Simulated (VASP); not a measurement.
Runs of VASP 6.6.1 on MgO. The structure is that of space group Fm-3m (No. 225), or close to it. The cells are those of the table. 

| level | cell | cutoff (eV) | gap on the mesh (eV) | pressure (GPa) |
| --- | --- | --- | --- | --- |
| PBE | a = 3.038 Å, angles 60.0°, 2 atoms | 840 | (b) | -4.1 |
| PBE | a = 2.977 Å, angles 60.0°, 2 atoms | 840 | 4.75 | 4.9 |
| r2SCAN | a = 3.002 Å, angles 60.0°, 2 atoms | 920 | 5.41 | -4.1 |
| PBE | a = 3.067 Å, angles 60.0°, 2 atoms | 840 | 3.93 | (a) |

Alike in all rows: task single point; potentials or basis VASP PAW PBE potentials, release 64 (Mg_sv, O); no spin polarisation; k mesh 8 × 8 × 8; smearing gaussian 0.01 eV.

**Question.** Estimate the missing entries.

**Answer.** (a) -7.7; (b) 4.19.

Caveats: the cell stands under tension (at least some runs); the cell stands under pressure (at least some runs); the PAW data sets were made with another functional, which shifts forces and pressure a little (at least some runs).

Wall times with 2 atoms in the input: PBE single point (3 runs), 12 to 26 s each; r2SCAN single point, 96 s. They ran on one MPI rank of various AMD EPYC and Intel Xeon processors. Launch command: `mpirun -np 1 vasp_std > vasp.out`. This isn't a like-for-like benchmark. The hosts were shared, so the times are rough.
